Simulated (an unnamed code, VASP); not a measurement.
# BaTiO3 in VASP and in the unnamed code

File INCAR:

```
ALGO = Normal
EDIFF = 1E-6
ENCUT = 520
GGA = PE
ISIF = 2
ISMEAR = -1
LASPH = True
LCHARG = False
LREAL = False
LWAVE = False
NBANDS = 28
NELM = 80
PREC = Accurate
SIGMA = 0.05
```

The input KPOINTS:

```
k-points
0
Gamma
  8 8 8
```

POSCAR

```
BaTiO3
1.0
    3.9841000000      0.0000000000      0.0000000000
    0.0000000000      2.8370500000      2.8742580000
    0.0000000000     -2.8370500000      2.8742580000
Ba Ti O
1 1 3
Direct
    0.0000000000      0.0000000000      0.0000000000
    0.5000000000      0.5079000000      0.5079000000
    0.0000000000      0.4921000000      0.4921000000
    0.5000000000      0.5025100000      0.9937100000
    0.5000000000      0.9937100000      0.5025100000
```

Input for the unnamed code:

```yaml
crystal:
  lattice:
    - [3.9841, 0.0, 0.0]
    - [0.0, 2.83705, 2.874258]
    - [0.0, -2.83705, 2.874258]
  atoms:
    - { symbol: Ba, position: [0.0, 0.0, 0.0] }
    - { symbol: Ti, position: [0.5, 0.5079, 0.5079] }
    - { symbol: O, position: [0.0, 0.4921, 0.4921] }
    - { symbol: O, position: [0.5, 0.50251, 0.99371] }
    - { symbol: O, position: [0.5, 0.99371, 0.50251] }
kpoints:
  mp_grid: { grid: [8, 8, 8] }
  band_path:
    path:
      - [0.0, 0.0, 0.0]
      - [0.0, 0.5, 0.5]
      - [0.0, 0.5064307321, 0.4935692679]
      - [0.0, 0.4935692679, -0.4935692679]
      - [0.0, 0.0, 0.0]
      - [0.5, 0.0, 0.0]
      - [0.5, 0.4935692679, -0.4935692679]
      - [0.5, 0.5064307321, 0.4935692679]
      - [0.5, 0.5, 0.5]
    npoints: 5
scf:
  occupations: { method: fermi_dirac, width: 0.05 }
hamiltonian:
  xc: pbe
  pseudopotentials: { kind: all_electron, lapw: { basis_error: 0.001 } }
output:
  forces: true
  stress: true
  eigenvalues: true
```

Change from the starting cell: zz strain of +1 %.

Alike in both runs: task single point; functional PBE; k mesh 8 × 8 × 8; occupations fermi-dirac, width 0.05 eV; no spin polarisation.

|  | VASP | unnamed code |
| --- | --- | --- |
| version | VASP 6.6.1 | unnamed code |
| potentials or method | VASP PAW PBE potentials, release 64 (Ba_sv, Ti_sv, O), cutoff 520 eV | all-electron LAPW, scalar-relativistic |

VASP gave:

- pressure (GPa): 2.0
- traceless stress, the component that is largest in VASP (GPa): -2.20
- rms of the force components (eV/Å): 0.103

Q: What did the unnamed code give for the same quantities?

A: Pressure (GPa): 0.3; traceless stress, the component that is largest in VASP (GPa): -2.14; rms of the force components (eV/Å): 0.109.

Atom by atom the forces differ by 0.008 eV/Å (rms over components). The unnamed code ran all-electron here, and VASP with PAW potentials.

Spin-orbit coupling is off throughout.

Cost of the runs:

|  | VASP | unnamed code |
| --- | --- | --- |
| wall time | not given | 91 s |
| run on | 1 core | 2 threads |
| processor | Intel Xeon Platinum 8488C (Sapphire Rapids) | Intel Xeon 6975P-C (Granite Rapids) |
| launch command | `mpirun -np 1 vasp_std > vasp.out` | `dft run input.yaml --threads 2 --pin off --max-ram 6144MiB --backend cpu --events-out ev --progress --plain --runs-dir out` |

Each run was timed once on a host shared with other jobs, which can slow it. A run may also have computed things that aren't shown. The unnamed code was a development build.
